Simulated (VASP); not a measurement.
Set up this calculation in VASP 6.6.1, as the native input.

```
Task                    : single point
Functional              : PBE
Potentials or basis     : VASP PAW PBE potentials, release 64 (Ge_d)
Cutoff                  : 520 eV
k mesh                  : 9 × 9 × 1
Occupations             : fermi-dirac, width 0.02 eV
Spin                    : no spin polarisation
Dipole correction       : yes
k mesh for the DOS      : 14 × 14 × 1
Occupations for the DOS : tetrahedron
Further INCAR settings  : ALGO = Normal; EDIFF = 1e-06; NBANDS = 51
```

The system is Ge, a slab with vacuum.

```
CELL_PARAMETERS angstrom
4.07361 0.00000 0.00000
-2.03680 3.52785 0.00000
0.00000 0.00000 23.48370
ATOMIC_POSITIONS crystal
Ge 0.00000 0.00000 0.34066
Ge 0.33333 0.66667 0.37607
Ge 0.33333 0.66667 0.48230
Ge 0.66667 0.33333 0.51770
Ge 0.66667 0.33333 0.62393
Ge 0.00000 0.00000 0.65934
```

These files were run (other wordings do the same):

POSCAR

```
Ge
1.0
    4.0736070252      0.0000000000      0.0000000000
   -2.0368035126      3.5278471688      0.0000000000
    0.0000000000      0.0000000000     23.4837000000
Ge
6
Direct
    0.0000000000      0.0000000000      0.3406619492
    0.3333333340      0.6666666660      0.3760704043
    0.3333333340      0.6666666660      0.4822957716
    0.6666666670      0.3333333330      0.5177042276
    0.6666666670      0.3333333330      0.6239295948
    0.0000000000      0.0000000000      0.6593380508
```

INCAR.step1

```
PREC = Accurate ; ENCUT = 520
EDIFF = 1E-6 ; ISMEAR = -1
SIGMA = 0.02 ; LREAL = False
LASPH = True ; NELM = 100
ALGO = Normal ; ISIF = 2
LWAVE = False ; LCHARG = True
LDIPOL = True ; IDIPOL = 3
DIPOL = 0.5 0.5 0.500 ; GGA = PE
NBANDS = 51
```

KPOINTS.step1

```
regular mesh
0
Gamma
  9 9 1
```

INCAR.step2

```
PREC = Accurate ; ENCUT = 520
EDIFF = 1E-6 ; ISMEAR = -5
SIGMA = 0.02 ; LREAL = False
LASPH = True ; NELM = 100
ALGO = Normal ; ISIF = 2
LWAVE = False ; LCHARG = False
LDIPOL = True ; IDIPOL = 3
DIPOL = 0.5 0.5 0.500 ; GGA = PE
LORBIT = 11 ; NBANDS = 51
NEDOS = 2001 ; ICHARG = 11
```

KPOINTS.step2

```
regular mesh
0
Gamma
  14 14 1
```

Potentials or basis: VASP PAW PBE potentials, release 64 (Ge_d).

Run with:

```bash
$ cat potpaw_PBE.64/Ge_d/POTCAR > POTCAR
$ cp INCAR.step1 INCAR
$ cp KPOINTS.step1 KPOINTS
$ mpirun -np 1 vasp_std > vasp.out
$ cp INCAR.step2 INCAR
$ cp KPOINTS.step2 KPOINTS
$ mpirun -np 1 vasp_std > vasp.out
```

It gave:

- Valence electrons inside the program's atomic spheres: Ge 12.27, 12.35 (each value once)

Run time: 15 min on 1 thread of Intel Xeon 8259CL (shared host), peak memory 0.53 GiB.
